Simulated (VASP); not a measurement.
# CaCdO2 (an interface model) (m.n1) in VASP: single point with PBEsol

Aim: the single point of CaCdO2 (an interface model) (m.n1) with PBEsol.

Program: VASP 6.6.1. These are calculated values, not measurements. Logs are shortened: lines on timing, memory, paths and dates and some standing lists are left out, and cuts for length are marked.

## Step 1: The cell of the first run

The cell holds layers of an interface, 8 atoms: a = 3.344 Å, b = 3.344 Å, c = 9.439 Å, α = 90.00°, β = 90.00°, γ = 90.00°.

## Step 2: Single point, PBEsol

The input, INCAR:

```
ALGO = Normal
EDIFF = 1E-6
ENCUT = 520
GGA = PS
GGA_COMPAT = False
ISIF = 2
ISMEAR = 0
LASPH = True
LCHARG = True
LELF = True
LREAL = False
LVHAR = True
LWAVE = False
NBANDS = 44
NELM = 120
PREC = Accurate
SIGMA = 0.05
```

The input, KPOINTS:

```
k-points
0
Gamma
  8 8 4
```

The input, POSCAR:

```
CaCdO2
1.0
   -3.3437585113      0.0000000000      0.0000000000
    0.0000000000     -3.3437585113      0.0000000000
    0.0000000000      0.0000000000      9.4388933235
Ca O Cd
2 4 2
Direct
    0.0000000000      0.0000000000      0.0000000000
    0.5000000000      0.5000000000      0.7463581567
    0.5000000000      0.5000000000      0.0000000000
    0.0000000000      0.0000000000      0.7463581567
    0.5000000000      0.5000000000      0.4927163134
    0.0000000000      0.0000000000      0.2463581567
    0.0000000000      0.0000000000      0.4927163134
    0.5000000000      0.5000000000      0.2463581567
```

Potentials or basis: VASP PAW PBE potentials, release 64 (Ca_sv, O, Cd).

On the command line:

```
> cat potpaw_PBE.64/Ca_sv/POTCAR potpaw_PBE.64/O/POTCAR potpaw_PBE.64/Cd/POTCAR > POTCAR
> mpirun -np 1 vasp_std > vasp.out
```

OUTCAR:

```text
EDIFF = 1E-6
   ENCUT = 520
   GGA = PS
   ISIF = 2
   ISMEAR = 0
   LASPH = True
   LREAL = False
   NELM = 120
   PREC = Accurate

 ion  position               nearest neighbor table
   1  0.000  0.000  0.000-   6 2.33   3 2.36   3 2.36   3 2.36   3 2.36   4 2.39   8 3.32   8 3.32
                             8 3.32   8 3.32
   2  0.500  0.500  0.746-   4 2.36   4 2.36   4 2.36   4 2.36   5 2.39   3 2.39   7 3.36   7 3.36
                             7 3.36   7 3.36
   3  0.500  0.500  0.000-   8 2.33   1 2.36   1 2.36   1 2.36   1 2.36   2 2.39
   4  0.000  0.000  0.746-   2 2.36   2 2.36   2 2.36   2 2.36   7 2.39   1 2.39
   5  0.500  0.500  0.493-   8 2.33   7 2.36   7 2.36   7 2.36   7 2.36   2 2.39
   6  0.000  0.000  0.246-   1 2.33   7 2.33   8 2.36   8 2.36   8 2.36   8 2.36
   7  0.000  0.000  0.493-   6 2.33   5 2.36   5 2.36   5 2.36   5 2.36   4 2.39   8 3.32   8 3.32
                             8 3.32   8 3.32   2 3.36   2 3.36   2 3.36   2 3.36
   8  0.500  0.500  0.246-   3 2.33   5 2.33   6 2.36   6 2.36   6 2.36   6 2.36   1 3.32   1 3.32
                             1 3.32   1 3.32   7 3.32   7 3.32   7 3.32   7 3.32

  LATTYP: Found a simple tetragonal cell.
 ALAT       =     3.3437585113
 C/A-ratio  =     2.8228394161

  Lattice vectors:

 A1 = (  -3.3437585113,   0.0000000000,   0.0000000000)
 A2 = (   0.0000000000,  -3.3437585113,   0.0000000000)
 A3 = (   0.0000000000,   0.0000000000,   9.4388933235)

Analysis of symmetry for initial positions (statically):
=====================================================================
 Subroutine PRICEL returns:
 Original cell was already a primitive cell.

 Routine SETGRP: Setting up the symmetry group for a
 simple tetragonal supercell.

 Subroutine GETGRP returns: Found  8 space group operations
 (whereof  8 operations were pure point group operations)
 out of a pool of 16 trial point group operations.

The static configuration has the point symmetry C_4v.

Analysis of symmetry for dynamics (positions and initial velocities):
=====================================================================
 Subroutine PRICEL returns:
 Original cell was already a primitive cell.

 Routine SETGRP: Setting up the symmetry group for a
 simple tetragonal supercell.

 Subroutine GETGRP returns: Found  8 space group operations
 (whereof  8 operations were pure point group operations)
 out of a pool of 16 trial point group operations.

The dynamic configuration has the point symmetry C_4v.

 Subroutine INISYM returns: Found  8 space group operations
 (whereof  8 operations are pure point group operations),
 and found     1 'primitive' translations

----------------------------------------------------------------------------------------

                                     Primitive cell

  volume of cell :     105.5336

  direct lattice vectors                    reciprocal lattice vectors
    -3.343758511  0.000000000  0.000000000    -0.299064659  0.000000000  0.000000000
     0.000000000 -3.343758511  0.000000000     0.000000000 -0.299064659  0.000000000
     0.000000000  0.000000000  9.438893324     0.000000000  0.000000000  0.105944624

  length of vectors
     3.343758511  3.343758511  9.438893324     0.299064659  0.299064659  0.105944624

  position of ions in fractional coordinates (direct lattice)
     0.000000000  0.000000000  0.000000000
     0.500000000  0.500000000  0.746358157
     0.500000000  0.500000000  0.000000000
     0.000000000  0.000000000  0.746358157
     0.500000000  0.500000000  0.492716313
     0.000000000  0.000000000  0.246358157
     0.000000000  0.000000000  0.492716313
     0.500000000  0.500000000  0.246358157

  ion indices of the primitive-cell ions
   primitive index   ion index
                 1           1
                 2           2
                 3           3
                 4           4
                 5           5
                 6           6
                 7           7
                 8           8

----------------------------------------------------------------------------------------

 KPOINTS: k-points

Automatic generation of k-mesh.
 Grid dimensions read from file:
 generate k-points for:    8    8    4

 Generating k-lattice:

  Cartesian coordinates                     Fractional coordinates (reciprocal lattice)
    -0.037383082  0.000000000  0.000000000     0.125000000  0.000000000  0.000000000
     0.000000000 -0.037383082  0.000000000     0.000000000  0.125000000  0.000000000
     0.000000000  0.000000000  0.026486156     0.000000000  0.000000000  0.250000000

  Length of vectors
     0.037383082  0.037383082  0.026486156

  Shift w.r.t. Gamma in fractional coordinates (k-lattice)
     0.000000000  0.000000000  0.000000000

 Subroutine IBZKPT returns following result:
 ===========================================

 Found     45 irreducible k-points:

 Following reciprocal coordinates:
            Coordinates               Weight
  0.000000  0.000000  0.000000      1.000000
  0.125000  0.000000  0.000000      4.000000
  0.250000  0.000000  0.000000      4.000000
  0.375000  0.000000  0.000000      4.000000
  0.500000  0.000000  0.000000      2.000000
  0.125000  0.125000  0.000000      4.000000
[... 16 lines left out ...]
  0.375000  0.125000  0.250000     16.000000
  0.500000  0.125000  0.250000      8.000000
 [... further k-points ...]
   k-points           NKPTS =     45   k-points in BZ     NKDIM =     45   number of bands    NBANDS=     44
   number of dos      NEDOS =    301   number of ions     NIONS =      8
   total plane-waves  NPLWV =  54880
   dimension x,y,z NGX =    28 NGY =   28 NGZ =   70
   dimension x,y,z NGXF=    56 NGYF=   56 NGZF=  140
   ions per type =               2   4   2
   NGX,Y,Z   is equivalent  to a cutoff of  13.92, 13.92, 12.33 a.u.
   NGXF,Y,Z  is equivalent  to a cutoff of  27.84, 27.84, 24.66 a.u.
 SYSTEM =  unknown system
   PREC   = accura    normal or accurate (medium, high low for compatibility)
   ISTART =      0    job   : 0-new  1-cont  2-samecut
   ICHARG =      2    charge: 1-file 2-atom 10-const
   ISPIN  =      1    spin polarized calculation?
   LNONCOLLINEAR =      F non collinear calculations
   LSORBIT =      F    spin-orbit coupling
   LASPH  =      T    aspherical Exc in radial PAW
   ENCUT  =  520.0 eV  38.22 Ry    6.18 a.u.   6.22  6.22 17.55*2*pi/ulx,y,z
   NELM   =    120;   NELMIN=  2; NELMDL= -5     # of ELM steps
   EDIFF  = 0.1E-05   stopping-criterion for ELM
   LREAL  =      F    real-space projection
   EDIFFG = 0.1E-04   stopping-criterion for IOM
   NSW    =      0    number of steps for IOM
   IBRION =     -1    ionic relax: 0-MD 1-quasi-New 2-CG
   NFREE  =      0    steps in history (QN), initial steepest desc. (CG)
   ISIF   =      2    stress and relaxation
   ISYM   =      2    0-nonsym 1-usesym 2-fastsym
   POTIM  = 0.5000    time-step for ionic-motion
   TEBEG  =    0.0;   TEEND  =   0.0 temperature during run
   PSTRESS=    0.0 pullay stress
   NELECT =      68.0000    total number of electrons
   NUPDOWN=      -1.0000    fix difference up-down
   EMIN   =  10.00;   EMAX   =-10.00  energy-range for DOS
   EFERMI =   0.00;   METHOD = LEGACY
   ISMEAR =     0;   SIGMA  =   0.05  broadening in eV -4-tet -1-fermi 0-gaus
   EFERMI_NEDOS =   21; number of points for ismear=-14 and -15
   IALGO  =     38    algorithm
   IMIX   =      4    mixing-type and parameters
     AMIX     =   0.40;   BMIX     =  1.00
     AMIX_MAG =   1.60;   BMIX_MAG =  1.00
  volume/ion in A,a.u.               =      13.19        89.02
  Fermi-wavevector in a.u.,A,eV,Ry     =   1.413994  2.672061 27.203196  1.999378
  Thomas-Fermi vector in A             =   2.535582
   LORBIT       =      0    0 simple, 1 ext, 2 COOP (PROOUT), +10 PAW based schemes
   GGA     = PS    functional components
   LHFCALC =     F    Hartree Fock is set to
   AEXX    =    0.0000 exact exchange contribution
   IVDW    =     0    specifies the selected vdW correction
   LEPSILON=     F    determine dielectric tensor
   LRPA    =     F    only Hartree local field effects (RPA)
 non-spin polarized calculation
 Gauss-broadening in eV      SIGMA  =   0.05
  energy-cutoff  :      520.00
  volume of cell :      105.53
 maximum number of plane-waves:      2880
 NGX is ok and might be reduce to    28
   NGX = 13   NGY = 13   NGZ = 35

 number of electron      68.0000005 magnetization

 Free energy of the ion-electron system (eV)
  ---------------------------------------------------
  ext. energy  EPLUGINS =         0.00000000
  ---------------------------------------------------
  free energy    TOTEN  =       -43.91063648 eV

  energy without entropy =      -43.91063648  energy(sigma->0) =      -43.91063648

 E-fermi :   2.6886     XC(G=0): -11.4276

 val. band max:        2.4245242239   @ k =   0.5000   0.0000   0.5000
 cond. band min:       3.4539357081   @ k =   0.0000   0.0000   0.0000
 fundamental gap:      1.0294114842
 Fermi energy:         2.6886462388

 k-point     1 :       0.0000    0.0000    0.0000
  band No.  band energies     occupation
      1     -35.4305      2.00000
      2     -35.3409      2.00000
      3     -16.9853      2.00000
      4     -16.6658      2.00000
      5     -16.4646      2.00000
      6     -16.4646      2.00000
[... 36 lines left out ...]
     43      10.0814      0.00000
     44      10.6015      0.00000

 k-point     2 :       0.1250    0.0000    0.0000
  band No.  band energies     occupation
      1     -35.4212      2.00000
      2     -35.3369      2.00000
      3     -16.9926      2.00000
      4     -16.7825      2.00000
      5     -16.4957      2.00000
      6     -16.4672      2.00000
[... 36 lines left out ...]
     43      10.3362      0.00000
     44      10.4147      0.00000

 k-point     3 :       0.2500    0.0000    0.0000
  band No.  band energies     occupation
      1     -35.3978      2.00000
      2     -35.3280      2.00000
      3     -17.0962      2.00000
      4     -17.0651      2.00000
      5     -16.6555      2.00000
      6     -16.5147      2.00000
[... 976 lines left out ...]
     43      10.2172      0.00000
     44      10.4934      0.00000

 k-point    24 :       0.5000    0.1250    0.2500
  band No.  band energies     occupation
      1     -35.3544      2.00000
      2     -35.3139      2.00000
      3     -17.3456      2.00000
      4     -17.3421      2.00000
      5     -16.6013      2.00000
      6     -16.5947      2.00000
[... 36 lines left out ...]
     43      10.4255      0.00000
     44      10.4352      0.00000

 [... further k-points ...]
[... 5 lines left out ...]
  --------------------------------------------------------------------------------------
  -------------------------------------------------------------------------------------
  Total        0.9926957      0.9926957      0.1472621      0.0000000      0.0000000     -0.0000000
  in kB       15.0707831     15.0707831      2.2356856      0.0000000      0.0000000     -0.0000000
  external PRESSURE =      10.7924173 kB  Pullay stress =       0.0000000 kB

 VOLUME and BASIS-vectors are now :
 -----------------------------------------------------------------------------
  energy-cutoff  :      520.00
  volume of cell :      105.53
      direct lattice vectors                 reciprocal lattice vectors
    -3.343758511  0.000000000  0.000000000    -0.299064659  0.000000000  0.000000000
     0.000000000 -3.343758511  0.000000000     0.000000000 -0.299064659  0.000000000
     0.000000000  0.000000000  9.438893324     0.000000000  0.000000000  0.105944624

 POSITION                                       TOTAL-FORCE (eV/Angst)
 -----------------------------------------------------------------------------------
      0.00000      0.00000      0.00000        -0.000000      0.000000      0.325313
     -1.67188     -1.67188      7.04480         0.000000      0.000000     -0.557446
     -1.67188     -1.67188      0.00000         0.000000     -0.000000     -0.511755
      0.00000      0.00000      7.04480         0.000000      0.000000      0.313975
     -1.67188     -1.67188      4.65070         0.000000      0.000000      0.132093
      0.00000      0.00000      2.32535        -0.000000      0.000000      0.079640
      0.00000      0.00000      4.65070        -0.000000      0.000000      0.057901
     -1.67188     -1.67188      2.32535         0.000000     -0.000000      0.160279
 -----------------------------------------------------------------------------------
    total drift:                               -0.000000     -0.000000     -0.000469

  FREE ENERGIE OF THE ION-ELECTRON SYSTEM (eV)
  ---------------------------------------------------
  free  energy   TOTEN  =       -43.9106364826 eV

  energy  without entropy=      -43.9106364826  energy(sigma->0) =      -43.91063648
```

Run time: 5.5 min. Hardware: 1 thread of Intel Xeon 8259CL, shared host; peak memory 0.34 GiB.

What came out:

```
Free energy            : -43.9106 eV
Pressure               : 1.1 GPa
Largest force          : 0.557 eV/Å
Band gap on the k mesh : 1.03 eV, indirect (least direct gap 1.77 eV)
```

Forces in eV/Å, atoms in the order of the input:
```
Ca   0.000  0.000  0.325
Ca   0.000  0.000 -0.557
O    0.000  0.000 -0.512
O    0.000  0.000  0.314
O    0.000  0.000  0.132
O    0.000  0.000  0.080
Cd   0.000  0.000  0.058
Cd   0.000  0.000  0.160
```

Caveat: the PAW data sets were made with another functional, which shifts forces and pressure a little.
